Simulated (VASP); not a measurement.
## Au: single point with r2SCAN

Au:

```xyz
2
Lattice="3.4064 0.0000 0.0000 0.0000 3.4064 0.0000 0.0000 0.0000 3.0232" Properties=species:S:1:pos:R:3 pbc="T T T"
Au    0.0000    0.0000    0.0000
Au    1.7032    1.7032    1.5116
```

This cell differs from its parent crystal: biaxial strain in the a-b plane: +4.0 %, then relaxed in part.

```json
{
 "Program": "VASP 6.6.1",
 "Task": "single point",
 "Functional": "r2SCAN",
 "Potentials or basis": "VASP PAW PBE potentials, release 64 (Au)",
 "Cutoff": "520 eV",
 "k mesh": "16 × 16 × 16",
 "Occupations": "gaussian, width 0.1 eV",
 "Spin": "no spin polarisation"
}
```

```json
{"Pressure": "1.0 GPa", "Band gap on the k mesh": "zero (bands 11 and 12 overlap by 6.01 eV)"}
```

Stress tensor (GPa, compression positive):
```
1.36 0.00 0.00
0.00 1.36 0.00
0.00 0.00 0.27
```

Levels at points of the mesh, in eV from the Fermi level:
| k point | band 8 | band 9 | band 10 | band 11 | band 12 | band 13 | band 14 | band 15 |
| --- | --- | --- | --- | --- | --- | --- | --- | --- |
| (0.00, 0.00, 0.00) | -2.78 | -2.06 | -2.06 | -1.80 | 5.43 | 5.43 | 9.14 | 9.24 |
| (0.50, 0.00, 0.00) | -3.94 | -3.47 | -3.47 | -2.58 | -2.58 | 12.63 | 12.63 | 13.00 |
| (0.50, 0.50, 0.00) | -3.23 | -1.73 | -1.73 | -0.82 | -0.82 | 2.82 | 2.82 | 14.30 |
| (0.00, 0.00, 0.50) | -4.69 | -3.78 | -3.78 | -1.02 | -1.02 | 12.05 | 12.05 | 13.96 |
| (0.50, 0.00, 0.50) | -2.42 | -1.64 | -1.64 | -0.11 | -0.11 | 3.90 | 3.90 | 12.52 |
| (0.50, 0.50, 0.50) | -3.13 | -2.71 | -2.71 | 3.20 | 3.20 | 6.69 | 6.69 | 7.82 |

It took 5.9 min on 1 thread of AMD EPYC 9R45 96-Core Processor (Zen 5) (shared host), peak memory 0.29 GiB.

Caveat: the cell differs from its parent crystal (biaxial strain in the a-b plane: +4.0 %, then relaxed in part); the PAW data sets were made with another functional, which shifts forces and pressure a little; spin-orbit coupling is left out, which moves the levels of the heavy elements.
